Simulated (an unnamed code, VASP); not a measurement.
## One calculation of Ge3Pt, two programs

```xyz
4
Lattice="4.1546 0.0000 0.0000 0.0000 4.1546 0.0000 0.0000 0.0000 4.1294" Properties=species:S:1:pos:R:3 pbc="T T T"
Ge    0.0000    2.0773    2.0647
Ge    2.0773    0.0000    2.0647
Ge    2.0773    2.0773    0.0000
Pt    0.0000    0.0000    0.0000
```

Alike in both runs: functional PBE; k mesh 4 × 4 × 4; occupations gaussian, width 0.1 eV; no spin polarisation.

The unnamed code relaxed the structure, and its values are those at the end. VASP's run is a single point on that final structure, the one shown.

```csv
,VASP,unnamed code
version,VASP 6.6.1,unnamed code
potentials or method,"VASP PAW PBE potentials, release 64 (Ge_d, Pt)","scalar-relativistic, plane waves, PAW"
plane-wave cutoff (eV),520,420
valence electrons in the cell,52,60
```

```tsv
	VASP	unnamed code	unnamed code less VASP
gap on the k mesh at the Fermi level (eV)	none	none	-
pressure (GPa)	0.4	0.1	-0.30
```

A gap of «none» marks a metal or a gap that the smearing closes. With one functional, cell and mesh, what is left measures potentials, basis and numerics. VASP's potentials hold 52 valence electrons a cell and the unnamed code's 60, so a difference there can come from the potentials and not from the codes.

The k mesh is coarse, so the values compare programs but aren't converged. Spin-orbit coupling is off throughout.

How long it took:

|  | unnamed code | VASP |
| --- | --- | --- |
| wall time | 15 s | not given |
| run on | 1 thread | 1 core |
| processor | Intel Xeon Platinum 8375C (Ice Lake) | AMD EPYC 7R13 (Zen 3) |
| launch command | `dft run input.yaml --threads 1 --pin off --max-ram 2560MiB --backend cpu --events-out ev --progress --plain --runs-dir out` | `mpirun -np 1 vasp_std > vasp.out` |

Each run was timed once on a shared host, so it is rough. The unnamed code's time covers its whole relaxation, of 5 steps. The unnamed code was a development build. These times show the scale of the cost.
